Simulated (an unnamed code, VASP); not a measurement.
## BaTiO3: VASP beside the unnamed code

The input INCAR:

```
SYSTEM = BaTiO3
PREC = Accurate
ENCUT = 1340
EDIFF = 1E-6
ISMEAR = 0
SIGMA = 0.01
LREAL = .FALSE.
LASPH = .TRUE.
NELM = 120
ALGO = Normal
ISIF = 2
LWAVE = .FALSE.
LCHARG = .FALSE.
GGA = PE
NBANDS = 28
GGA_COMPAT = .FALSE.
```

File KPOINTS:

```
regular mesh
0
G
  6 6 6
  0 0 0
```

POSCAR

```
BaTiO3
1.0
    2.8047399623      1.6193173722      2.3083951312
   -2.8047399623      1.6193173722      2.3083951312
    0.0000000000     -3.2386347445      2.3083951312
Ba Ti O
1 1 3
Direct
   -0.0054008912     -0.0054008912     -0.0054008912
    0.4803547845      0.4803547845      0.4803547845
    0.5112004268      0.5112004268      0.0218452530
    0.0218452530      0.5112004268      0.5112004268
    0.5112004268      0.0218452530      0.5112004268
```

Input for the unnamed code:

```yaml
crystal:
  lattice:
    - [2.8047399623, 1.6193173722, 2.3083951312]
    - [-2.8047399623, 1.6193173722, 2.3083951312]
    - [0.0, -3.2386347445, 2.3083951312]
  atoms:
    - { symbol: Ba, position: [-0.0054008912, -0.0054008912, -0.0054008912] }
    - { symbol: Ti, position: [0.4803547845, 0.4803547845, 0.4803547845] }
    - { symbol: O, position: [0.5112004268, 0.5112004268, 0.021845253] }
    - { symbol: O, position: [0.021845253, 0.5112004268, 0.5112004268] }
    - { symbol: O, position: [0.5112004268, 0.021845253, 0.5112004268] }
kpoints:
  mp_grid: { grid: [6, 6, 6] }
hamiltonian:
  xc: pbe
scf:
  occupations: { method: fixed }
  n_extra_bands: 5
output:
  forces: true
  stress: true
  eigenvalues: true
```

Alike in both runs: task single point; functional PBE; k mesh 6 × 6 × 6; no spin polarisation.

```csv
,VASP,unnamed code
version,VASP 6.6.1,unnamed code
potentials or method,"VASP PAW PBE potentials, release 64 (Ba_sv, Ti_sv, O_h)","plane waves, PAW"
plane-wave cutoff (eV),1340,420
occupations,"gaussian, width 0.01 eV",fixed
valence electrons in the cell,40,40
```

|  | VASP | unnamed code | unnamed code less VASP |
| --- | --- | --- | --- |
| gap on the k mesh at the Fermi level (eV) | 2.77 | 2.81 | +0.046 |
| pressure (GPa) | 12.6 | 10.9 | -1.72 |
| traceless stress, the component that is largest in VASP (GPa) | -0.78 | -0.75 | +0.028 |
| rms of the force components (eV/Å) | 0.353 | 0.335 | -0.0179 |

Atom by atom the forces differ by 0.025 eV/Å (rms over components).

Neither program's run includes spin-orbit coupling.

Run times:

- unnamed code: 1.5 s of wall time on 2 threads of an Intel Xeon 6975P-C (Granite Rapids), started by `dft run input.yaml --threads 2 --pin off --max-ram 3686MiB --backend cpu --events-out ev --progress --plain --runs-dir out`.

Each time is that of a single run on a host shared with other jobs, which can slow it. A run may also have computed things that aren't shown. The unnamed code was a development build.
